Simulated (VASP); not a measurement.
A run of VASP 6.6.1 is set up as follows.

File POSCAR:

```
SnSe2
1.0
    3.8351933202      0.0000000000      0.0000000000
   -1.9175966601      3.3213748437      0.0000000000
    0.0000000000      0.0000000000     30.0650267632
Sn Se
1 2
Direct
    0.0000000000      0.0000000000      0.2993511388
    0.3333333333      0.6666666667      0.3516920135
    0.6666666667      0.3333333333      0.2470102641
```

The input INCAR.step1:

```
SYSTEM = SnSe2
ALGO = Normal
DIPOL = 0.5 0.5 0.299
EDIFF = 1E-5
ENCUT = 400
GGA = PE
GGA_COMPAT = .False.
IDIPOL = 3
ISIF = 2
ISMEAR = 0
LASPH = .True.
LCHARG = .False.
LDIPOL = .True.
LREAL = .False.
LWAVE = .True.
NBANDS = 20
NELM = 120
NELMDL = -8
PREC = Accurate
SIGMA = 0.01
```

The input INCAR.step2:

```
SYSTEM = SnSe2
ALGO = Normal
DIPOL = 0.5 0.5 0.299
EDIFF = 1E-6
ENCUT = 400
GGA = PE
GGA_COMPAT = .False.
HFSCREEN = 0.2079
IDIPOL = 3
ISIF = 2
ISMEAR = 0
ISTART = 1
LASPH = .True.
LCHARG = .False.
LDIPOL = .True.
LHFCALC = .True.
LREAL = .False.
LWAVE = .False.
NBANDS = 20
NELM = 120
PREC = Accurate
PRECFOCK = Normal
SIGMA = 0.01
```

The input KPOINTS:

```
k-points
0
Gamma
  6 6 1
  0 0 0
```

Potentials or basis: VASP PAW PBE potentials, release 64 (Sn_d, Se).

Run with:

```bash
$ cat potpaw_PBE.64/Sn_d/POTCAR potpaw_PBE.64/Se/POTCAR > POTCAR
$ cp INCAR.step1 INCAR
$ mpirun -np 1 vasp_std > vasp.out
$ cp INCAR.step2 INCAR
$ mpirun -np 1 vasp_std > vasp.out
```

(1) Predict the band gap on the k mesh.

(2) Predict the largest force.

## Answers

(1) 1.51 eV, indirect (least direct gap 1.85 eV).

(2) 0.177 eV/Å.

Caveat: the PAW data sets were made with another functional, which shifts forces and pressure a little; spin-orbit coupling is left out, which moves the levels of the heavy elements.

The HSE06 single point behind this (3 atoms in its input) took 14 min on one MPI rank of Intel Xeon Platinum 8559C (Emerald Rapids). The host was shared with other jobs.
